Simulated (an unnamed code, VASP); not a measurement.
# Two plane-wave programs on Pt

```
CELL_PARAMETERS angstrom
-0.09734 1.93703 1.93703
1.93703 -0.09734 1.93703
1.93703 1.93703 -0.09734
ATOMIC_POSITIONS crystal
Pt 0.00000 0.00000 0.00000
```

Change from the starting cell: equal engineering shear yz, xz and xy -0.0500, equal normal strain along x, y and z +0.0200.

Alike in both runs: task single point; functional LDA; k mesh 20 × 20 × 20; occupations gaussian, width 0.15 eV; no spin polarisation.

```csv
,VASP,unnamed code
version,VASP 6.6.1,unnamed code
potentials or method,"VASP PAW LDA potentials, release 64 (Pt), cutoff 520 eV","scalar-relativistic, plane waves, PAW"
valence electrons in the cell,10,18
```

```csv
,VASP,unnamed code,unnamed code less VASP
gap on the k mesh at the Fermi level (eV),none,none,-
pressure (GPa),-13.1,-13.7,-0.61
"traceless stress, the component that is largest in VASP (GPa)",3.11,3.02,-0.094
```

LDA's correlation is that of Perdew and Zunger in VASP and of Perdew and Wang (1992) in the unnamed code. A gap of «none» marks a metal or a gap that the smearing closes. VASP's potentials hold 10 valence electrons a cell and the unnamed code's 18, so a difference there can come from the potentials and not from the codes.

Spin-orbit coupling is off throughout.

Run times:

- unnamed code: 4.5 s of wall time on 1 thread of an Intel Xeon 6975P-C (Granite Rapids), started by `dft run input.yaml --threads 1 --pin off --max-ram 2048MiB --backend cpu --events-out ev --progress --plain --runs-dir out`.

Each run was timed once on a host shared with other jobs, which can slow it. A time includes anything else that the run computed. The unnamed code was a development build. These times show the scale of the cost.
